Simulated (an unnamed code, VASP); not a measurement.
## One calculation of AgMoSe2, two programs

File POSCAR:

```
AgMoSe2
1.0
    1.9741953200      1.1398022000      7.1670823700
   -1.9741953200      1.1398022000      7.1670823700
    0.0000000000     -2.2796044000      7.1670823700
Ag Mo Se
1 1 2
Direct
    0.5000000000      0.5000000000      0.5000000000
    0.0000000000      0.0000000000      0.0000000000
    0.2667000000      0.2667000000      0.2667000000
    0.7333000000      0.7333000000      0.7333000000
```

Contents of INCAR.step1:

```
SYSTEM = AgMoSe2
PREC = Accurate
ENCUT = 520
ISMEAR = 0
SIGMA = 0.05
LREAL = .FALSE.
LASPH = .TRUE.
NELM = 150
ISPIN = 2
MAGMOM = 0.01 2.74 -0.09 -0.09
LMAXMIX = 4
LDAU = .TRUE.
LDAUTYPE = 2
LDAUL = -1 2 -1
LDAUU = 0 3 0
LDAUJ = 0 0 0
NBANDS = 30
GGA = PE
ALGO = Normal
EDIFF = 1E-4
LWAVE = .TRUE.
LCHARG = .FALSE.
```

Contents of INCAR.step2:

```
SYSTEM = AgMoSe2
PREC = Accurate
ENCUT = 520
EDIFF = 1E-7
ISMEAR = 0
SIGMA = 0.05
LREAL = .FALSE.
LASPH = .TRUE.
NELM = 150
ALGO = Normal
ISIF = 2
LWAVE = .FALSE.
LCHARG = .FALSE.
ISPIN = 2
MAGMOM = 0.01 2.74 -0.09 -0.09
LORBIT = 11
LMAXMIX = 4
LDAU = .TRUE.
LDAUTYPE = 2
LDAUL = -1 2 -1
LDAUU = 0 3 0
LDAUJ = 0 0 0
LDAUPRINT = 1
METAGGA = R2SCAN
LMIXTAU = .TRUE.
NBANDS = 30
ISTART = 1
```

Contents of KPOINTS:

```
regular mesh
0
G
  6 6 6
  0 0 0
```

Input for the unnamed code:

```yaml
crystal:
  lattice:
    - [1.97419532, 1.1398022, 7.16708237]
    - [-1.97419532, 1.1398022, 7.16708237]
    - [0.0, -2.2796044, 7.16708237]
  atoms:
    - { symbol: Ag, position: [0.5, 0.5, 0.5] }
    - { symbol: Mo, position: [0.0, 0.0, 0.0], spin: 3.0 }
    - { symbol: Se, position: [0.2667, 0.2667, 0.2667] }
    - { symbol: Se, position: [0.7333, 0.7333, 0.7333] }
basis:
  ecutwfc: 500
  ecutrho_ratio: 4
kpoints:
  mp_grid: { grid: [6, 6, 6] }
hamiltonian:
  xc: r2scan
  hubbard:
    sites:
      - { site: 1, l: d, u_eff: 3.0, starting_ns: [{ spin: up, occupation_matrix: s1up }, { spin: down, occupation_matrix: s1down }] }
    occupation_matrices:
      s1up:
        matrix:
          - [0.97, 0.0, 0.0, 0.0, 0.0]
          - [0.0, 0.97, 0.0, 0.0, 0.0]
          - [0.0, 0.0, 0.02, 0.0, 0.0]
          - [0.0, 0.0, 0.0, 0.97, 0.0]
          - [0.0, 0.0, 0.0, 0.0, 0.02]
      s1down:
        matrix:
          - [0.02, 0.0, 0.0, 0.0, 0.0]
          - [0.0, 0.02, 0.0, 0.0, 0.0]
          - [0.0, 0.0, 0.02, 0.0, 0.0]
          - [0.0, 0.0, 0.0, 0.02, 0.0]
          - [0.0, 0.0, 0.0, 0.0, 0.02]
    ns_hold: until_converged
scf:
  occupations: { method: gaussian, width: 0.05 }
  lower_state_search: "off"
  max_iter: 150
output:
  forces: true
  stress: true
  eigenvalues: true
  populations: true
  hubbard: { sites: [{ site: 1, l: d }] }
magnetization:
  spin_polarized: true
```

Alike in both runs: task single point; functional r2SCAN; k mesh 6 × 6 × 6; occupations gaussian, width 0.05 eV; collinear spin; Hubbard terms Mo d U = 3.0 eV.

|  | VASP | unnamed code |
| --- | --- | --- |
| version | VASP 6.6.1 | unnamed code |
| potentials or method | VASP PAW PBE potentials, release 64 (Ag, Mo_sv, Se) | scalar-relativistic, plane waves, PAW |
| plane-wave cutoff (eV) | 520 | 500 |
| valence electrons in the cell | 37 | 65 |

VASP gave:

- gap on the k mesh at the Fermi level (eV): 1.45
- least direct gap on the mesh (eV): 1.90
- pressure (GPa): -3.7
- traceless stress, the component that is largest in VASP (GPa): -0.67
- rms of the force components (eV/Å): 0.264
- net moment per atom (μB): 0.75
- size of the moment on the site where the two differ most (μB): 2.79

**Question.** Estimate the unnamed code's values.

**Answer.** gap on the k mesh at the Fermi level (eV): 1.28; least direct gap on the mesh (eV): 1.79; pressure (GPa): -3.9; traceless stress, the component that is largest in VASP (GPa): -0.80; rms of the force components (eV/Å): 0.235; net moment per atom (μB): 0.75; size of the moment on the site where the two differ most (μB): 2.49.

VASP's potentials were made for PBE, not for r2SCAN. Site moments also hang on the region over which each program counts them. The programs project onto different local orbitals, so the same U acts differently, and such runs can settle in different states. Atom by atom the forces differ by 0.029 eV/Å (rms over components). VASP's potentials hold 37 valence electrons a cell and the unnamed code's 65, so a difference there can come from the potentials and not from the codes. The unnamed code's warnings: specified occupation not kept, stability check not made, symmetry narrowed by occupation matrices.

How long it took:

|  | unnamed code | VASP |
| --- | --- | --- |
| wall time | 116 s | not given |
| run on | 4 threads | 1 core |
| processor | Arm Neoverse N1 | Intel Xeon Platinum 8488C (Sapphire Rapids) |
| launch command | `dft run input.yaml --threads 4 --pin off --max-ram 6144MiB --backend cpu --events-out ev --progress --plain --runs-dir out` | `mpirun -np 1 vasp_std > vasp.out` |

Each time is that of a single run on a host shared with other jobs, which can slow it. A time includes anything else that the run computed. The unnamed code was a development build.
